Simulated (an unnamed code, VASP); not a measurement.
Sr2C in VASP and in the unnamed code

```
C Sr
1.0
     0.00000    3.36014    3.36014
     3.36014    0.00000    3.36014
     3.36014    3.36014    0.00000
C Sr
1 2
Direct
  0.00000 0.00000 0.00000
  0.25000 0.25000 0.25000
  0.75000 0.75000 0.75000
```

Alike in both runs: task single point; functional PBE-based screened hybrid with a share of 0.4 of exact exchange and HFSCREEN = 0.3; k mesh 4 × 4 × 4; occupations fermi-dirac, width 0.02 eV; no spin polarisation.

|  | VASP | unnamed code |
| --- | --- | --- |
| version | VASP 6.6.1 | unnamed code |
| potentials or method | VASP PAW PBE potentials, release 64 (C, Sr_sv) | plane waves |
| plane-wave cutoff (eV) | 520 | 420 |
| valence electrons in the cell | 24 | 24 |

The unnamed code gave:

```
pressure (GPa) : 0.0
```

Task: Estimate VASP's values.

Result: Pressure (GPa): 0.2.

VASP's potentials were made for PBE, not for PBE-based screened hybrid. The unnamed code's warnings: stress exchange threshold loose, stress scf threshold loose.

Cost of the runs:

|  | VASP | unnamed code |
| --- | --- | --- |
| wall time | not given | 10 s |
| run on | 1 core | 4 threads |
| processor | AMD EPYC 7R13 (Zen 3) | Arm Neoverse N1 |
| launch command | `mpirun -np 1 vasp_std > vasp.out` | `dft run input.yaml --threads 4 --pin off --max-ram 3686MiB --backend cpu --events-out ev --progress --plain --runs-dir out` |

Each run was timed once on a shared host, so it is rough. A time includes anything else that the run computed. The unnamed code was a development build.
